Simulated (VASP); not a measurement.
Write the native input for VASP 6.6.1 that does the following.

* Task: single point
* Functional: PBE
* Potentials or basis: VASP PAW PBE potentials, release 64 (Nb_sv, C)
* Cutoff: 600 eV
* k mesh: 8 × 8 × 8
* Occupations: gaussian, width 0.2 eV
* Spin: no spin polarisation
* Dipole correction: no
* Further INCAR settings: ALGO = Normal; EDIFF = 1e-06; NBANDS = 18

The structure of NbC2 lies in POSCAR:

```
NbC2
1.0
   -1.6017882899      1.6017882899      2.9444299031
    1.6017882899     -1.6017882899      2.9444299031
    1.6017882899      1.6017882899     -2.9444299031
Nb C
1 2
Direct
    0.0000000000      0.0000000000      0.0000000000
    0.3844515181      0.3844515181      0.0000000000
    0.6155484819      0.6155484819      0.0000000000
```

The input as run:

INCAR

```
PREC     = Accurate       # precision mode
ENCUT    = 600            # plane-wave cutoff, eV
EDIFF    = 1E-6           # SCF threshold, eV
ISMEAR   = 0              # smearing method
SIGMA    = 0.2            # smearing width, eV
LREAL    = F              # projectors in reciprocal space
LASPH    = T              # aspherical terms in the spheres
NELM     = 120            # most SCF steps
ALGO     = Normal         # electronic algorithm
ISIF     = 2              # what is computed and relaxed
LWAVE    = F              # write WAVECAR
LCHARG   = F              # write CHGCAR
GGA      = PE             # functional
NBANDS   = 18             # bands
GGA_COMPAT= F
```

KPOINTS

```
Automatic mesh
0
Gamma
  8 8 8
```

Potentials or basis: VASP PAW PBE potentials, release 64 (Nb_sv, C).

Command:

```sh
$ cat potpaw_PBE.64/Nb_sv/POTCAR potpaw_PBE.64/C/POTCAR > POTCAR
$ mpirun -np 1 vasp_std > vasp.out
```

It gave:

```
Pressure               : -0.5 GPa
Largest force          : 0.101 eV/Å
Band gap on the k mesh : zero (an odd number of electrons rules out a gap without spin polarisation)
```

Caveat: an odd number of electrons without spin polarisation forces a metal; a magnetic or distorted state may lie lower.

Run time: 39 s on 1 thread of Intel Xeon 8481C, with other jobs on the host, peak memory 0.19 GiB.
